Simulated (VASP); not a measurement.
CoO:

```
Co O
1.0
     1.53683    0.88729    2.47306
    -1.53683    0.88729    2.47306
     0.00000   -1.77458    2.47306
Co O
1 1
Direct
  0.00000 0.00000 0.00000
  0.50000 0.50000 0.50000
```

```yaml
Program: VASP 6.6.1
Task: relaxation of cell and atoms
Functional: PBE
Potentials_or_basis: VASP PAW PBE potentials, release 64 (Co, O)
Cutoff: 600 eV
k_mesh: 12 × 12 × 12
Occupations: gaussian, width 0.02 eV
Spin: collinear spin, ferromagnetic start
Starting_moments: "[2.88, 0.24] μB"
Hubbard_terms: Co d U = 3.32 eV
```

At the start: pressure -7.6 GPa; volume 10.12 Å³/atom.

Problem. Where does the relaxation end?

Solution. Over 6 steps the energy falls by 11.8 meV/atom and the volume is 9.65 Å³/atom (-4.6 %); space group Fm-3m (No. 225, to 0.1 Å) before and after; moment 3.00 μB per cell.

Step by step:
```tsv
step	energy change (eV)	largest force (eV/Å)	pressure (GPa)	volume (Å³)
1	0.0000	0.0000	-7.63	20.23
2	-0.0172	0.0000	4.47	18.86
3	-0.0232	0.0000	0.01	19.30
4	-0.0234	0.0000	0.01	19.30
5	-0.0237	0.0000	0.01	19.30
6	-0.0237	0.0000	0.00	19.30
```

Final structure:
```
Co O
1.0
     1.51962    0.87735    2.41213
    -1.51962    0.87735    2.41213
     0.00000   -1.75470    2.41213
Co O
1 1
Direct
  0.00000 0.00000 0.00000
  0.50000 0.50000 0.50000
```

Caveat: a cell with one magnetic atom can't hold antiferromagnetic order, which such compounds often take.

The PBE+U cell relaxation behind this (2 atoms in its input) took 6.2 min (wall time) on one MPI rank of virtual AMD Turin. Launch command: `mpirun -np 1 vasp_std > vasp.out`. The host was shared with other jobs, which can slow a run.
